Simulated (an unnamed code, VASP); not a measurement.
# Two plane-wave programs on MgO

File INCAR:

```
SYSTEM = MgO
ALGO = Normal
DIPOL = 0.5 0.5 0.500
EDIFF = 1E-6
ENCUT = 520
GGA = PE
GGA_COMPAT = .FALSE.
IDIPOL = 3
ISIF = 2
ISMEAR = 0
IVDW = 12
LASPH = .TRUE.
LCHARG = .FALSE.
LDIPOL = .TRUE.
LREAL = .FALSE.
LWAVE = .FALSE.
NBANDS = 11
NELM = 120
NELMDL = -8
PREC = Accurate
SIGMA = 0.02
```

Contents of KPOINTS:

```
k-points
0
G
  9 9 1
  0 0 0
```

File POSCAR:

```
MgO
1.0
    3.2570000000      0.0000000000      0.0000000000
   -1.6285000000      2.8206447401      0.0000000000
    0.0000000000      0.0000000000     28.0000000000
Mg O
1 1
Direct
    0.3333333333      0.6666666667      0.5178571429
    0.6666666667      0.3333333333      0.4821428571
```

Input for the unnamed code:

```yaml
crystal:
  lattice:
    - [3.257, 0.0, 0.0]
    - [-1.6285, 2.8206447401, 0.0]
    - [0.0, 0.0, 28.0]
  atoms:
    - { symbol: Mg, position: [0.3333333333, 0.6666666667, 0.5178571429] }
    - { symbol: O, position: [0.6666666667, 0.3333333333, 0.4821428571] }
  periodic: [true, true, false]
basis:
  ecutwfc: 420
kpoints:
  mp_grid: { grid: [9, 9, 1] }
hamiltonian:
  xc: pbe
  dispersion: d3bj
scf:
  occupations: { method: gaussian, width: 0.02 }
output:
  forces: true
  stress: true
  eigenvalues: true
```

Alike in both runs: task single point; functional PBE; dispersion D3(BJ); k mesh 9 × 9 × 1; occupations gaussian, width 0.02 eV; no spin polarisation.

```csv
,VASP,unnamed code
version,VASP 6.6.1,unnamed code
potentials or method,"VASP PAW PBE potentials, release 64 (Mg, O)","scalar-relativistic, plane waves, PAW"
plane-wave cutoff (eV),520,420
valence electrons in the cell,8,16
```

VASP gave:

| Quantity | Value |
| --- | --- |
| gap on the k mesh at the Fermi level (eV) | 0.07 |
| least direct gap on the mesh (eV) | 0.07 |
| rms of the force components (eV/Å) | 2.584 |

Task: What did the unnamed code give for the same quantities?

Result: gap on the k mesh at the Fermi level (eV): 0.08; least direct gap on the mesh (eV): 0.08; rms of the force components (eV/Å): 2.577.

Atom by atom the forces differ by 0.007 eV/Å (rms over components). VASP's potentials hold 8 valence electrons a cell and the unnamed code's 16, so a difference there can come from the potentials and not from the codes.

How long it took:

|  | unnamed code | VASP |
| --- | --- | --- |
| wall time | 6.7 s | not given |
| run on | 1 thread | 1 core |
| processor | Arm Neoverse N1 | Intel Xeon 8259CL |
| launch command | `dft run input.yaml --threads 1 --pin off --max-ram 3072MiB --backend cpu --events-out ev --progress --plain --runs-dir out` | `mpirun -np 1 vasp_std > vasp.out` |

Each run was timed once on a host shared with other jobs, which can slow it. A run may also have computed things that aren't shown. The unnamed code was a development build. These times show the scale of the cost.
